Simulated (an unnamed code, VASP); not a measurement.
SnO2 in VASP and in the unnamed code

File INCAR:

```
SYSTEM = SnO2
PREC = Accurate
ENCUT = 520
EDIFF = 1E-6
ISMEAR = 0
SIGMA = 0.05
LREAL = .FALSE.
LASPH = .TRUE.
NELM = 100
ALGO = Normal
ISIF = 2
LWAVE = .FALSE.
LCHARG = .TRUE.
GGA = PE
LELF = .TRUE.
LVHAR = .TRUE.
NBANDS = 35
```

KPOINTS

```
Automatic mesh
0
G
  6 6 8
  0 0 0
```

File POSCAR:

```
SnO2
1.0
    4.9075720859      0.0000000000      0.0000000000
    0.0000000000      4.9075859756      0.0000000000
    0.0000000000      0.0000000000      3.1334847768
Sn O
2 4
Direct
    0.5000000000      0.5000000000      0.5000000000
    0.0000000000      0.0000000000      0.0000000000
    0.2846025975      0.2846604899      0.0000000000
    0.7846025975      0.2153395101      0.5000000000
    0.2153974025      0.7846604899      0.5000000000
    0.7153974025      0.7153395101      0.0000000000
```

Input for the unnamed code:

```yaml
crystal:
  lattice:
    - [4.9075720859, 0.0, 0.0]
    - [0.0, 4.9075859756, 0.0]
    - [0.0, 0.0, 3.1334847768]
  atoms:
    - { symbol: Sn, position: [0.5, 0.5, 0.5] }
    - { symbol: Sn, position: [0.0, 0.0, 0.0] }
    - { symbol: O, position: [0.2846025975, 0.2846604899, 0.0] }
    - { symbol: O, position: [0.7846025975, 0.2153395101, 0.5] }
    - { symbol: O, position: [0.2153974025, 0.7846604899, 0.5] }
    - { symbol: O, position: [0.7153974025, 0.7153395101, 0.0] }
basis:
  ecutwfc: 520.0
kpoints:
  mp_grid: { grid: [6, 6, 8] }
hamiltonian:
  xc: pbe
  pseudopotentials: { kind: paw, paw: { folder: soft_1 } }
scf:
  occupations: { method: gaussian, width: 0.05 }
output:
  forces: true
  stress: true
  eigenvalues: true
```

Alike in both runs: task single point; functional PBE; k mesh 6 × 6 × 8; occupations gaussian, width 0.05 eV; no spin polarisation.

|  | VASP | unnamed code |
| --- | --- | --- |
| version | VASP 6.6.1 | unnamed code |
| potentials or method | VASP PAW PBE potentials, release 64 (Sn_d, O) | scalar-relativistic, plane waves, PAW |
| plane-wave cutoff (eV) | 520 | 520 |
| valence electrons in the cell | 52 | 52 |

```tsv
	VASP	unnamed code	unnamed code less VASP
gap on the k mesh at the Fermi level (eV)	0.07	0.09	+0.015
least direct gap on the mesh (eV)	0.07	0.09	+0.015
pressure (GPa)	1.2	0.7	-0.56
traceless stress, the component that is largest in VASP (GPa)	4.38	4.47	+0.097
rms of the force components (eV/Å)	1.209	1.200	-0.0094
```

Atom by atom the forces differ by 0.009 eV/Å (rms over components).

How long it took:

|  | VASP | unnamed code |
| --- | --- | --- |
| wall time | not given | 2.6 s |
| run on | 1 core | 2 threads |
| processor | Intel Xeon Platinum 8259CL (Skylake/Cascade Lake) | AMD EPYC 9R45 (Zen 5) |
| launch command | `mpirun -np 1 vasp_std > vasp.out` | `dft run input.yaml --threads 2 --pin off --max-ram 4096MiB --backend cpu --events-out ev --progress --plain --runs-dir out` |

Each time is that of a single run on a shared host, so it is rough. A time includes anything else that the run computed. The unnamed code was a development build. These times show the scale of the cost.
